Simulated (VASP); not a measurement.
# Al32Cu (a cell with a defect) in VASP: a series of runs

Al32Cu (a cell with a defect) is run at these levels: PBE+D3(BJ); tasks: single point.

Program: VASP 6.6.1. These are calculated values, not measurements. Logs are shortened: lines on timing, memory, paths and dates and some standing lists are left out, and cuts for length are marked.

**1. The cell of the first run**

The cell holds a defect, 33 atoms: a = 8.100 Å, b = 8.100 Å, c = 8.100 Å, α = 90.00°, β = 90.00°, γ = 90.00°.

**2. Single point, PBE+D3(BJ)**

Contents of INCAR:

```
  PREC = Accurate
  ENCUT = 520
  EDIFF = 1E-6
  ISMEAR = 0
  SIGMA = 0.15
  LREAL = Auto
  LASPH = T
  NELM = 60
  ALGO = Normal
  ISIF = 2
  LWAVE = F
  LCHARG = F
  GGA = PE
  IVDW = 12
  NBANDS = 76
```

Contents of KPOINTS:

```
regular mesh
0
Gamma
  3 3 3
```

Contents of POSCAR:

```
Al32Cu
1.0
    8.1000000000      0.0000000000      0.0000000000
    0.0000000000      8.1000000000      0.0000000000
    0.0000000000      0.0000000000      8.1000000000
Al Cu
32 1
Direct
    0.5016324691     -0.0099365432      0.0227575309
    0.7496359259      0.2485596296      0.0003137037
    0.7574220988      0.0019627160      0.2497651852
    0.0056335802      0.0083039506      0.0044886420
    0.2637341975      0.2593572840     -0.0171523457
    0.5038864198      0.5096506173      0.0254243210
    0.7507919753      0.7529288889      0.0035276543
    0.2477103704      0.0162211111      0.2495658025
    0.5033787654      0.2526179012      0.2499370370
    0.7562034568      0.4999324691      0.2499019753
    0.5014849383     -0.0099437037      0.4768364198
    0.7496654321      0.2485854321      0.4991480247
    0.7791116049      0.0040230864      0.7498183951
   -0.0040544444      0.5019441975      0.0038041975
    0.2452800000      0.7575364198      0.0155403704
    0.0025633333      0.2546306173      0.2497114815
    0.2453496296      0.4966144444      0.2498280247
    0.5013896296      0.7495881481      0.2498738272
    0.0054791358      0.0082130864      0.4948975309
    0.2633809877      0.2591719753      0.5166079012
    0.5035264198      0.5095304938      0.4749553086
    0.7506600000      0.7530032099      0.4962353086
    0.2303681481     -0.0221185185      0.7496593827
    0.5054739506      0.1512862963      0.7496351852
    0.7528437037      0.4941238272      0.7498916049
   -0.0036186420      0.7525175309      0.2496944444
   -0.0041829630      0.5019660494      0.4955860494
    0.2452397531      0.7577070370      0.4836702469
    0.0068435802      0.2597065432      0.7497885185
    0.2077719753      0.5478725926      0.7492070370
    0.5041418519      0.7596064198      0.7500317284
   -0.0266165432      0.7535020988      0.7499158025
    0.4605250617      0.4275219753      0.7505107407
```

Potentials or basis: VASP PAW PBE potentials, release 64 (Al, Cu).

Command:

```bash
$ cat potpaw_PBE.64/Al/POTCAR potpaw_PBE.64/Cu/POTCAR > POTCAR
$ mpirun -np 1 vasp_std > vasp.out
```

OUTCAR:

```text
PREC = Accurate
   ENCUT = 520
   EDIFF = 1E-6
   ISMEAR = 0
   LREAL = Auto
   LASPH = T
   NELM = 60
   ISIF = 2
   GGA = PE
   IVDW = 12
 IVDW          = 12

 ion  position               nearest neighbor table
   1  0.502  0.990  0.023-  24 2.57  18 2.68   8 2.77   3 2.77   7 2.79  15 2.80   9 2.81  31 2.89
                             2 2.91   5 2.93  23 3.12  13 3.15
   2  0.750  0.249  0.000-   9 2.84  25 2.84   3 2.84   4 2.84  13 2.85  14 2.86  10 2.87  16 2.88
                             1 2.91  29 2.91   6 2.91  24 2.94
   3  0.757  0.002  0.250-   1 2.77  11 2.77  26 2.80  19 2.83   4 2.83   7 2.84  22 2.84  12 2.84
                             2 2.84  16 2.85   9 2.89  18 2.91
   4  0.006  0.008  0.004-  13 2.76  23 2.76   8 2.79  15 2.81  16 2.82   3 2.83   2 2.84  26 2.87
                            29 2.90   5 2.92   7 2.92  32 2.93
   5  0.264  0.259  0.983-  29 2.81  33 2.82   6 2.83  24 2.86  17 2.90   9 2.91   4 2.92   8 2.93
                             1 2.93  14 2.93  23 2.97  16 3.02  30 3.04
   6  0.504  0.510  0.025-  33 2.35  18 2.66  10 2.74   9 2.76  17 2.77   7 2.81   5 2.83  15 2.90
                             2 2.91  25 3.01  31 3.01  30 3.29
   7  0.751  0.753  0.004-  32 2.73   1 2.79   6 2.81  26 2.82   3 2.84  18 2.84  14 2.84  10 2.86
                            31 2.87  13 2.90   4 2.92  25 2.94
   8  0.248  0.016  0.250-   1 2.77  11 2.77  16 2.77   4 2.79  19 2.79   9 2.82  28 2.83  15 2.83
                             5 2.93  20 2.93  26 2.95  18 2.98
   9  0.503  0.253  0.250-   6 2.76  21 2.77  11 2.81   1 2.81   8 2.82  12 2.84   2 2.84  10 2.86
                            17 2.88   3 2.89  20 2.91   5 2.91
  10  0.756  0.500  0.250-   6 2.74  21 2.74  27 2.78  14 2.78  16 2.82  26 2.82   7 2.86  22 2.86
                             9 2.86  12 2.87   2 2.87  18 2.89
  11  0.501  0.990  0.477-  24 2.57  18 2.68   8 2.77   3 2.77  22 2.79  28 2.80   9 2.81  31 2.90
                            12 2.91  20 2.93  23 3.12  13 3.16
  12  0.750  0.249  0.499-   9 2.84   3 2.84  25 2.84  19 2.84  13 2.85  27 2.86  10 2.87  16 2.88
                            11 2.91  29 2.91  21 2.91  24 2.94
  13  0.779  0.004  0.750-  24 2.52  32 2.57   4 2.76  19 2.76  29 2.77   2 2.85  12 2.85  22 2.90
                             7 2.90  31 2.98   1 3.15  11 3.16
  14  0.996  0.502  0.004-  30 2.71  10 2.78  16 2.83  17 2.84   7 2.84  26 2.84  29 2.84  25 2.85
                             2 2.86  15 2.89  32 2.90   5 2.93
  15  0.245  0.758  0.016-  30 2.76  26 2.77  23 2.80   1 2.80   4 2.81  18 2.81   8 2.83  17 2.84
                            14 2.89   6 2.90  31 3.00  32 3.08
  16  0.003  0.255  0.250-   8 2.77  17 2.78   4 2.82  19 2.82  10 2.82  27 2.83  14 2.83   3 2.85
                             2 2.88  12 2.88  20 3.02   5 3.02
  17  0.245  0.497  0.250-   6 2.77  16 2.78  21 2.78  27 2.84  14 2.84  28 2.84  15 2.84   9 2.88
                            26 2.89  20 2.90   5 2.90  18 2.92
  18  0.501  0.750  0.250-   6 2.66  21 2.67  11 2.68   1 2.68  28 2.81  15 2.81  22 2.84   7 2.84
                            10 2.89   3 2.91  17 2.92   8 2.98
  19  0.005  0.008  0.495-  13 2.76  23 2.76   8 2.79  28 2.81  16 2.82   3 2.83  12 2.84  26 2.87
                            29 2.90  20 2.92  22 2.92  32 2.93
  20  0.263  0.259  0.517-  29 2.81  33 2.83  21 2.83  24 2.86  17 2.90   9 2.91  19 2.92   8 2.93
                            11 2.93  27 2.93  23 2.97  16 3.02  30 3.04
  21  0.504  0.510  0.475-  33 2.35  18 2.67  10 2.74   9 2.77  17 2.78  22 2.82  20 2.83  28 2.90
                            12 2.91  25 3.01  31 3.01  30 3.28
  22  0.751  0.753  0.496-  32 2.73  11 2.79  21 2.82  26 2.82   3 2.84  18 2.84  27 2.84  10 2.86
                            31 2.87  13 2.90  19 2.92  25 2.94
  23  0.230  0.978  0.750-  24 2.63   4 2.76  32 2.76  19 2.76  28 2.80  15 2.80  31 2.84  29 2.91
                            20 2.97   5 2.97  11 3.12   1 3.12
  24  0.505  0.151  0.750-  33 2.27  13 2.52  11 2.57   1 2.57  23 2.63   5 2.86  20 2.86  12 2.94
                             2 2.94  31 3.17
  25  0.753  0.494  0.750-  33 2.43  32 2.76  29 2.80   2 2.84  12 2.84  14 2.85  27 2.85   7 2.94
                            22 2.94  31 2.95  21 3.01   6 3.01
  26  0.996  0.753  0.250-  28 2.77  15 2.77   3 2.80   7 2.82  22 2.82  10 2.82  27 2.84  14 2.84
                            19 2.87   4 2.87  17 2.89   8 2.95
  27  0.996  0.502  0.496-  30 2.70  10 2.78  16 2.83  17 2.84  22 2.84  26 2.84  29 2.85  25 2.85
                            12 2.86  28 2.90  32 2.90  20 2.93
  28  0.245  0.758  0.484-  30 2.76  26 2.77  23 2.80  11 2.80  18 2.81  19 2.81   8 2.83  17 2.84
                            27 2.90  21 2.90  31 3.01  32 3.08
  29  0.007  0.260  0.750-  13 2.77  25 2.80  20 2.81   5 2.81  14 2.84  30 2.85  27 2.85   4 2.90
                            19 2.90   2 2.91  12 2.91  23 2.91
  30  0.208  0.548  0.749-  33 2.27  32 2.53  27 2.70  14 2.71  28 2.76  15 2.76  29 2.85  31 2.95
                            20 3.04   5 3.04  21 3.28   6 3.29
  31  0.504  0.760  0.750-  33 2.71  23 2.84   7 2.87  22 2.87   1 2.89  11 2.90  25 2.95  30 2.95
                            13 2.98  15 3.00  28 3.01  21 3.01   6 3.01  24 3.17
  32  0.973  0.754  0.750-  30 2.53  13 2.57   7 2.73  22 2.73  25 2.76  23 2.76  14 2.90  27 2.90
                             4 2.93  19 2.93  15 3.08  28 3.08
  33  0.461  0.428  0.751-  24 2.27  30 2.27   6 2.35  21 2.35  25 2.43  31 2.71   5 2.82  20 2.83

  LATTYP: Found a simple cubic cell.
 ALAT       =     8.1000000000

  Lattice vectors:

 A1 = (   8.1000000000,   0.0000000000,   0.0000000000)
[... 155 lines left out ...]
 -0.333333  0.333333  0.000000      2.000000
 -0.333333  0.000000  0.333333      2.000000
  0.000000 -0.333333  0.333333      2.000000
  0.333333  0.333333  0.333333      2.000000
 -0.333333  0.333333  0.333333      2.000000
 -0.333333 -0.333333  0.333333      2.000000
  0.333333 -0.333333  0.333333      2.000000
   k-points           NKPTS =     14   k-points in BZ     NKDIM =     14   number of bands    NBANDS=     76
   number of dos      NEDOS =    301   number of ions     NIONS =     33
   total plane-waves  NPLWV = 216000
   dimension x,y,z NGX =    60 NGY =   60 NGZ =   60
   dimension x,y,z NGXF=   120 NGYF=  120 NGZF=  120
   ions per type =              32   1
   NGX,Y,Z   is equivalent  to a cutoff of  12.31, 12.31, 12.31 a.u.
   NGXF,Y,Z  is equivalent  to a cutoff of  24.63, 24.63, 24.63 a.u.
 SYSTEM =  unknown system
   PREC   = accura    normal or accurate (medium, high low for compatibility)
   ISTART =      0    job   : 0-new  1-cont  2-samecut
   ICHARG =      2    charge: 1-file 2-atom 10-const
   ISPIN  =      1    spin polarized calculation?
   LNONCOLLINEAR =      F non collinear calculations
   LSORBIT =      F    spin-orbit coupling
   LASPH  =      T    aspherical Exc in radial PAW
   ENCUT  =  520.0 eV  38.22 Ry    6.18 a.u.  15.06 15.06 15.06*2*pi/ulx,y,z
   NELM   =     60;   NELMIN=  2; NELMDL= -5     # of ELM steps
   EDIFF  = 0.1E-05   stopping-criterion for ELM
   LREAL  =      T    real-space projection
   EDIFFG = 0.1E-04   stopping-criterion for IOM
   NSW    =      0    number of steps for IOM
   IBRION =     -1    ionic relax: 0-MD 1-quasi-New 2-CG
   NFREE  =      0    steps in history (QN), initial steepest desc. (CG)
   ISIF   =      2    stress and relaxation
   ISYM   =      2    0-nonsym 1-usesym 2-fastsym
   POTIM  = 0.5000    time-step for ionic-motion
   TEBEG  =    0.0;   TEEND  =   0.0 temperature during run
   PSTRESS=    0.0 pullay stress
   NELECT =     107.0000    total number of electrons
   NUPDOWN=      -1.0000    fix difference up-down
   EMIN   =  10.00;   EMAX   =-10.00  energy-range for DOS
   EFERMI =   0.00;   METHOD = LEGACY
   ISMEAR =     0;   SIGMA  =   0.15  broadening in eV -4-tet -1-fermi 0-gaus
   EFERMI_NEDOS =   21; number of points for ismear=-14 and -15
   IALGO  =     38    algorithm
   IMIX   =      4    mixing-type and parameters
     AMIX     =   0.40;   BMIX     =  1.00
     AMIX_MAG =   1.60;   BMIX_MAG =  1.00
  volume/ion in A,a.u.               =      16.10       108.68
  Fermi-wavevector in a.u.,A,eV,Ry     =   0.959513  1.813218 12.526422  0.920666
  Thomas-Fermi vector in A             =   2.088716
   LORBIT       =      0    0 simple, 1 ext, 2 COOP (PROOUT), +10 PAW based schemes
   GGA     = PE    functional components
   LHFCALC =     F    Hartree Fock is set to
   AEXX    =    0.0000 exact exchange contribution
   IVDW    =    12    specifies the selected vdW correction
   LEPSILON=     F    determine dielectric tensor
   LRPA    =     F    only Hartree local field effects (RPA)
 non-spin polarized calculation
 Gauss-broadening in eV      SIGMA  =   0.15
  energy-cutoff  :      520.00
  volume of cell :      531.44
 maximum number of plane-waves:     14358
   NGX = 31   NGY = 31   NGZ = 31

 number of electron     107.0000000 magnetization

 Free energy of the ion-electron system (eV)
  ---------------------------------------------------
  ext. energy  EPLUGINS =         0.00000000
  ---------------------------------------------------
  free energy    TOTEN  =      -122.89222951 eV

  energy without entropy =     -122.78141789  energy(sigma->0) =     -122.83682370

 E-fermi :   8.0770     XC(G=0): -10.2996

 val. band max:        8.0731376408   @ k =   0.0000   0.0000   0.3333
 cond. band min:       8.0845312488   @ k =   0.3333   0.3333   0.3333
 fundamental gap:      0.0113936080
 Fermi energy:         8.0770099661

 k-point     1 :       0.0000    0.0000    0.0000
  band No.  band energies     occupation
      1      -3.0677      2.00000
      2      -1.0120      2.00000
      3      -0.9331      2.00000
      4      -0.8003      2.00000
      5      -0.7674      2.00000
      6      -0.7374      2.00000
[... 941 lines left out ...]
     64       9.8693      0.00000
     65       9.9557      0.00000
 [bands above 65 left out]

------------------------ aborting loop because EDIFF is reached ----------------------------------------

 Edisp (eV)  -11.45785

 E8    (eV) :    -5.1195

  FORCE on cell =-STRESS in cart. coord.  units (eV):
  Direction    XX          YY          ZZ          XY          YZ          ZX
  --------------------------------------------------------------------------------------
  -------------------------------------------------------------------------------------
  Total       0.02251    -1.57008    -1.09138    -2.97018     0.03467     0.04230
  in kB       0.06786    -4.73345    -3.29027    -8.95444     0.10452     0.12753
  external pressure =       -2.65 kB  Pullay stress =        0.00 kB

 VOLUME and BASIS-vectors are now :
 -----------------------------------------------------------------------------
  energy-cutoff  :      520.00
  volume of cell :      531.44
      direct lattice vectors                 reciprocal lattice vectors
     8.100000000  0.000000000  0.000000000     0.123456790  0.000000000  0.000000000
     0.000000000  8.100000000  0.000000000     0.000000000  0.123456790  0.000000000
     0.000000000  0.000000000  8.100000000     0.000000000  0.000000000  0.123456790

 POSITION                                       TOTAL-FORCE (eV/Angst)
 -----------------------------------------------------------------------------------
      4.06322      8.01951      0.18434        -0.027157     -0.008803     -0.058831
      6.07205      2.01333      0.00254        -0.019214     -0.010993     -0.009472
      6.13512      0.01590      2.02310        -0.020912      0.003956     -0.000205
      0.04563      0.06726      0.03636        -0.012512     -0.001111     -0.017091
      2.13625      2.10079      7.96107         0.001517      0.023050     -0.056436
      4.08148      4.12817      0.20594         0.021017      0.012672      0.092342
[... 25 lines left out ...]
      7.88441      6.10337      6.07432         0.106163      0.056535     -0.002293
      3.73025      3.46293      6.07914         0.235069      0.181065     -0.010986
 -----------------------------------------------------------------------------------
    total drift:                               -0.017705     -0.012675     -0.003684

  FREE ENERGIE OF THE ION-ELECTRON SYSTEM (eV)
  ---------------------------------------------------
  free  energy   TOTEN  =      -134.3500785967 eV

  energy  without entropy=     -134.2392669797  energy(sigma->0) =     -134.29467279
```

Wall time 27 min (1 thread of Intel Xeon Platinum 8175M at 2.50GHz (Skylake/Cascade Lake), shared host); peak memory 0.68 GiB.

Results:

| Property | Result |
| --- | --- |
| Free energy | -134.3501 eV |
| Pressure | -0.3 GPa |
| Largest force | 0.297 eV/Å |
| Band gap on the k mesh | zero (an odd number of electrons rules out a gap without spin polarisation) |
| Dispersion energy per atom | -0.347 eV |

Forces in eV/Å, atoms in the order of the input:
```
Al  -0.027 -0.009 -0.059
Al  -0.019 -0.011 -0.009
Al  -0.021  0.004  0.000
Al  -0.013 -0.001 -0.017
Al   0.002  0.023 -0.056
Al   0.021  0.013  0.092
Al   0.014  0.032 -0.021
Al   0.002 -0.028  0.003
Al  -0.020 -0.039  0.000
Al   0.007  0.004  0.002
Al  -0.027 -0.010  0.054
Al  -0.017 -0.012  0.013
Al  -0.108 -0.060  0.000
Al  -0.013 -0.017  0.007
Al  -0.010 -0.021 -0.071
Al   0.006 -0.028  0.001
Al  -0.003  0.014  0.000
Al  -0.025  0.060  0.002
Al  -0.008 -0.001  0.020
Al   0.005  0.022  0.052
Al   0.024  0.013 -0.090
Al   0.013  0.027  0.022
Al   0.020  0.051 -0.002
Al  -0.050  0.113  0.004
Al   0.153  0.076 -0.004
Al   0.020  0.010  0.002
Al  -0.018 -0.016 -0.006
Al  -0.011 -0.018  0.073
Al  -0.057 -0.069  0.000
Al  -0.100 -0.274  0.007
Al  -0.081 -0.086 -0.004
Al   0.106  0.057 -0.002
Cu   0.235  0.181 -0.011
```

Levels at points of the mesh, in eV from the Fermi level:
| k point | band 49 | band 50 | band 51 | band 52 | band 53 | band 54 | band 55 | band 56 | band 57 | band 58 |
| --- | --- | --- | --- | --- | --- | --- | --- | --- | --- | --- |
| (0.00, 0.00, 0.00) | -0.58 | -0.50 | -0.15 | -0.06 | 0.12 | 0.22 | 0.33 | 0.33 | 0.80 | 0.88 |

**3. Single point, PBE+D3(BJ)**

Contents of INCAR:

```
SYSTEM = Al32Cu
  PREC = Accurate
  ENCUT = 520
  EDIFF = 1E-6
  ISMEAR = 0
  SIGMA = 0.15
  LREAL = Auto
  LASPH = .True.
  NELM = 60
  ALGO = Normal
  ISIF = 2
  LWAVE = .False.
  LCHARG = .True.
  GGA = PE
  IVDW = 12
  LELF = .True.
  LVHAR = .True.
  NBANDS = 76
```

Contents of KPOINTS:

```
Automatic mesh
0
Gamma
  3 3 3
  0 0 0
```

Contents of POSCAR:

```
Al32Cu
1.0
    8.1000000000      0.0000000000      0.0000000000
    0.0000000000      8.1000000000      0.0000000000
    0.0000000000      0.0000000000      8.1000000000
Al Cu
32 1
Direct
    0.5029449383     -0.0101113580      0.0307632099
    0.7506544444      0.2477008642      0.0014086420
    0.7596660494      0.0004459259      0.2496891358
    0.0063981481      0.0074032099      0.0059153086
    0.2613927160      0.2536991358     -0.0103571605
    0.4990998765      0.5071976543      0.0128949383
    0.7470959259      0.7481993827      0.0049982716
    0.2463779012      0.0182720988      0.2495482716
    0.5045906173      0.2568116049      0.2499996296
    0.7538191358      0.4975229630      0.2498772840
    0.5028439506     -0.0101923457      0.4687358025
    0.7507338272      0.2478334568      0.4979524691
    0.7932527160      0.0112120988      0.7498582716
   -0.0027164198      0.5025870370      0.0015808642
    0.2465745679      0.7600122222      0.0252343210
    0.0000943210      0.2557907407      0.2497953086
    0.2453511111      0.4941162963      0.2498965432
    0.5034538272      0.7401520988      0.2497030864
    0.0062450617      0.0073940741      0.4933855556
    0.2612828395      0.2537492593      0.5102308642
    0.4986970370      0.5073006173      0.4875112346
    0.7470872840      0.7483432099      0.4947745679
    0.2255306173     -0.0299407407      0.7496635802
    0.5114140741      0.1345051852      0.7494948148
    0.7323187654      0.4836414815      0.7500337037
   -0.0067927160      0.7508445679      0.2496371605
   -0.0028729630      0.5026641975      0.4978912346
    0.2465419753      0.7603162963      0.4736651852
    0.0156623457      0.2689749383      0.7498491358
    0.2193696296      0.5853734568      0.7488876543
    0.5141432099      0.7714154321      0.7500897531
   -0.0430953086      0.7438614815      0.7500203704
    0.4233281481      0.3968895062      0.7506788889
```

Potentials or basis: VASP PAW PBE potentials, release 64 (Al, Cu).

Command:

```bash
$ cat potpaw_PBE.64/Al/POTCAR potpaw_PBE.64/Cu/POTCAR > POTCAR
$ mpirun -np 1 vasp_std > vasp.out
```

Wall time 9.5 min (1 thread of AMD EPYC 9R45 (Zen 5), shared host); peak memory 0.66 GiB.

Results (log left out):

* Free energy: -133.9428 eV
* Pressure: 0.2 GPa
* Largest force: 0.416 eV/Å
* Band gap on the k mesh: zero (an odd number of electrons rules out a gap without spin polarisation)
* Dispersion energy per atom: -0.347 eV

Forces on the atoms (eV/Å):
```
Al  -0.020 -0.014 -0.016
Al  -0.014 -0.014 -0.005
Al  -0.010 -0.004  0.001
Al  -0.001  0.005 -0.013
Al   0.021  0.030 -0.113
Al   0.040  0.035  0.114
Al   0.005  0.032 -0.024
Al   0.004  0.009  0.004
Al  -0.022 -0.025  0.001
Al   0.007  0.002  0.000
Al  -0.019 -0.018  0.006
Al  -0.014 -0.015  0.017
Al  -0.081 -0.017 -0.004
Al  -0.013 -0.010 -0.015
Al   0.006 -0.006 -0.039
Al   0.007 -0.013 -0.004
Al  -0.001  0.004 -0.002
Al  -0.027  0.051  0.009
Al   0.000  0.003  0.021
Al   0.024  0.029  0.114
Al   0.045  0.032 -0.106
Al   0.001  0.027  0.024
Al  -0.016 -0.027 -0.005
Al  -0.105 -0.039  0.008
Al   0.054  0.037 -0.007
Al   0.014  0.004  0.002
Al  -0.018 -0.010  0.016
Al   0.004  0.002  0.036
Al  -0.079 -0.035 -0.002
Al  -0.099 -0.193  0.010
Al  -0.089 -0.076 -0.006
Al   0.021  0.035 -0.003
Cu   0.377  0.177 -0.019
```

Stress tensor (GPa, compression positive):
```
 0.21 -1.36  0.01
-1.36 -0.08  0.00
 0.01  0.00  0.41
```

Levels at points of the mesh, in eV from the Fermi level:
```
           k point  band 49  band 50  band 51  band 52  band 53  band 54  band 55  band 56  band 57  band 58
(0.00, 0.00, 0.00)    -0.61    -0.45    -0.26    -0.06     0.07     0.14     0.35     0.37     0.67     0.79
```

[end of part 1 of 2]

The gap in the log of VASP goes by the Fermi energy; the results here count the filled bands.